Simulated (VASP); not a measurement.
Wanted: the native input for a VASP 6.6.1 run.

```yaml
Task: single point
Functional: PBE
Potentials_or_basis: VASP PAW PBE potentials, release 64 (W_sv, C)
Cutoff: 520 eV
k_mesh: 6 × 6 × 2
Occupations: gaussian, width 0.1 eV
Spin: no spin polarisation
Dipole_correction: no
Further_INCAR_settings: ALGO = Normal; EDIFF = 1e-06; NBANDS = 46
```

The structure of WC lies in POSCAR:

```
WC
1.0
    2.9740893331      0.0000000000      0.0000000000
   -1.4870446665      2.5756369155      0.0000000000
    0.0000000000      0.0000000000     11.0473406482
W C
4 4
Direct
    0.3333333333      0.6666666667      0.8770723317
    0.6666666667      0.3333333333      0.1229276683
    0.6666666667      0.3333333333      0.3770723317
    0.3333333333      0.6666666667      0.6229276683
    0.6666666667      0.3333333333      0.7500000000
    0.0000000000      0.0000000000      0.0000000000
    0.3333333333      0.6666666667      0.2500000000
    0.0000000000      0.0000000000      0.5000000000
```

One way to write it, as run:

INCAR

```
  PREC = Accurate
  ENCUT = 520
  EDIFF = 1E-6
  ISMEAR = 0
  SIGMA = 0.1
  LREAL = False
  LASPH = True
  NELM = 60
  ALGO = Normal
  ISIF = 2
  LWAVE = False
  LCHARG = True
  GGA = PE
  LELF = True
  LVHAR = True
  NBANDS = 46
```

KPOINTS

```
Automatic mesh
0
Gamma
  6 6 2
```

Potentials or basis: VASP PAW PBE potentials, release 64 (W_sv, C).

Launch:

```sh
$ cat potpaw_PBE.64/W_sv/POTCAR potpaw_PBE.64/C/POTCAR > POTCAR
$ mpirun -np 1 vasp_std > vasp.out
```

Results of the run:

```
Pressure               : 0.8 GPa
Band gap on the k mesh : zero (bands 36 and 37 overlap by 1.31 eV)
```

Caveat: the k points lie up to 0.41 Å⁻¹ apart, too coarse for converged energies and pressures of a metal; spin-orbit coupling is left out, which moves the levels of the heavy elements.

Run time: 69 s on 1 thread of AMD EPYC 7R13 Processor (Zen 3), on a shared host, peak memory 0.19 GiB.
